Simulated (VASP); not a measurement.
Y, 1 atom in the cell. Symmetry: Fm-3m, No. 225, cubic system. The conventional cell has a = 5.233 Å, b = 5.233 Å, c = 5.233 Å, α = 90.00°, β = 90.00°, γ = 90.00°. Y (site symmetry m-3m) has 12 Y at 3.70 Å within 4.9 Å. This isn't the form of Y at room conditions, which is hcp.

| Property | Result |
| --- | --- |
| Program | VASP 6.6.1 |
| Task | single point |
| Functional | r2SCAN |
| Potentials or basis | VASP PAW PBE potentials, release 64 (Y_sv) |
| Cutoff | 520 eV |
| k mesh | 17 × 17 × 17 |
| Occupations | fermi-dirac, width 0.05 eV |
| Spin | collinear spin |
| Starting moments | [1.0] μB |
| Dipole correction | no |
| Further INCAR settings | ALGO = Normal; EDIFF = 1e-06; NBANDS = 16 |

Potentials or basis: VASP PAW PBE potentials, release 64 (Y_sv).

Command:

```sh
$ cat potpaw_PBE.64/Y_sv/POTCAR > POTCAR
$ cp INCAR.step1 INCAR
$ mpirun -np 1 vasp_std > vasp.out
$ cp INCAR.step2 INCAR
$ mpirun -np 1 vasp_std > vasp.out
```

Hardware: 1 thread of Intel Xeon 8259CL, with other jobs on the host.

Question: How long does it take, and how much memory?

Answer: Run time: 20 min on 1 thread of Intel Xeon 8259CL, with other jobs on the host, peak memory 0.31 GiB. Counts: k points 165.
